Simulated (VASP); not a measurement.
Write the native input for VASP 6.6.1 that does the following.

| Property | Result |
| --- | --- |
| Task | single point |
| Functional | PBEsol |
| Potentials or basis | VASP PAW PBE potentials, release 64 (Sr_sv, Mg, Sn_d, O) |
| Cutoff | 520 eV |
| k mesh | 1 × 1 × 1, shifted |
| Occupations | fermi-dirac, width 0.05 eV |
| Spin | collinear spin |
| Dipole correction | no |
| Further INCAR settings | LREAL = Auto; ALGO = Normal; EDIFF = 1e-06; NBANDS = 192; ISYM = 0 |

The structure of Sr8MgSn7O24 (a cell with a defect) lies in POSCAR:

```
Sr8MgSn7O24
1.0
    8.1167000000      0.0000000000      0.0000000000
    0.0000000000      8.1167000000      0.0000000000
    0.0000000000      0.0000000000      8.1167000000
Sr Mg Sn O
8 1 7 24
Direct
    0.9839960000      0.9923310000      0.0032540000
    0.0236400000      0.0150020000      0.4932240000
    0.9969820000      0.4781180000      0.0076260000
    0.0181410000      0.5118750000      0.4964170000
    0.4825540000      0.9876780000      0.0041070000
    0.5034900000      0.0209920000      0.4926660000
    0.4769890000      0.4843570000      0.0072380000
    0.5164330000      0.5069730000      0.4972550000
    0.2501940000      0.2496480000      0.2502420000
    0.2503270000      0.2496350000      0.7502060000
    0.2502330000      0.7495970000      0.2501600000
    0.2502540000      0.7496740000      0.7502660000
    0.7502570000      0.2496610000      0.2502990000
    0.7502890000      0.2496110000      0.7502170000
    0.7502820000      0.7496370000      0.2502240000
    0.7502380000      0.7496290000      0.7502000000
    0.2813410000      0.2263680000      0.9971630000
    0.2192610000      0.2730200000      0.5032810000
    0.2168490000      0.7909670000      0.9991010000
    0.2837130000      0.7085040000      0.5013410000
    0.7279650000      0.2990350000      0.9992630000
    0.7725860000      0.2001060000      0.5012470000
    0.8034480000      0.7196410000      0.0000380000
    0.6971030000      0.7796270000      0.5003900000
    0.9976070000      0.2262950000      0.2228070000
    0.9993040000      0.2134830000      0.7836080000
    0.9988170000      0.7782500000      0.2941880000
    0.9998940000      0.7879150000      0.7056270000
    0.5028800000      0.2729840000      0.2776380000
    0.5013280000      0.2858130000      0.7167980000
    0.5017260000      0.7210200000      0.2063390000
    0.5005930000      0.7113270000      0.7946940000
    0.2744820000      0.9957860000      0.2800630000
    0.2883110000      0.9982420000      0.7147500000
    0.2260430000      0.5034530000      0.2203390000
    0.2122390000      0.5010570000      0.7856160000
    0.7216030000      0.9985540000      0.2066390000
    0.7138610000      0.0001190000      0.7952470000
    0.7789090000      0.5007210000      0.2939760000
    0.7867920000      0.4991220000      0.7052790000
```

One way to write it, as run:

INCAR

```
SYSTEM = Sr8MgSn7O24
  ALGO = Normal
  EDIFF = 1E-6
  ENCUT = 520
  GGA = PS
  GGA_COMPAT = .False.
  ISIF = 2
  ISMEAR = -1
  ISPIN = 2
  ISYM = 0
  LASPH = .True.
  LCHARG = .True.
  LELF = .True.
  LORBIT = 11
  LREAL = Auto
  LVHAR = .True.
  LWAVE = .False.
  MAGMOM = 0 0 0 0 0 0 0 0 0.286 0 0 0 0 0 0 0 0.286 0.286 0 0 0 0 0 0 0.286 0 0 0 0.286 0 0 0 0.286 0 0.286 0 0 0 0 0
  NBANDS = 192
  NELM = 200
  PREC = Accurate
  SIGMA = 0.05
```

KPOINTS

```
Automatic mesh
0
Gamma
  1 1 1
  0.25 0.25 0.25
```

Potentials or basis: VASP PAW PBE potentials, release 64 (Sr_sv, Mg, Sn_d, O).

Run with:

```console
$ cat potpaw_PBE.64/Sr_sv/POTCAR potpaw_PBE.64/Mg/POTCAR potpaw_PBE.64/Sn_d/POTCAR potpaw_PBE.64/O/POTCAR > POTCAR
$ mpirun -np 1 vasp_std > vasp.out
```

Results of the run:

- Pressure: -1.1 GPa
- Largest force: 0.074 eV/Å
- Band gap on the k mesh: 0.02 eV
- Net moment: 1.75 μB per cell
- Site moments: Sr +0.00, -0.00 (each value once); Mg -0.00; Sn -0.01, -0.00 (each value once); O +0.15, +0.04, +0.02, +0.05, +0.14, +0.03 (each value once) μB
- Valence electrons inside the program's atomic spheres: Sr 7.98, 7.99 (each value once); Mg 0.38; Sn 12.43, 12.37, 12.42, 12.36, 12.30 (each value once); O 4.98, 5.01, 5.00, 4.97 (each value once)

Caveat: a moment this small can come from the mesh or the smearing; the PAW data sets were made with another functional, which shifts forces and pressure a little; spin-orbit coupling is left out, which moves the levels of the heavy elements.

Wall time 84 min on 1 thread of Intel Xeon 8259CL, with other jobs on the host, peak memory 1 GiB.
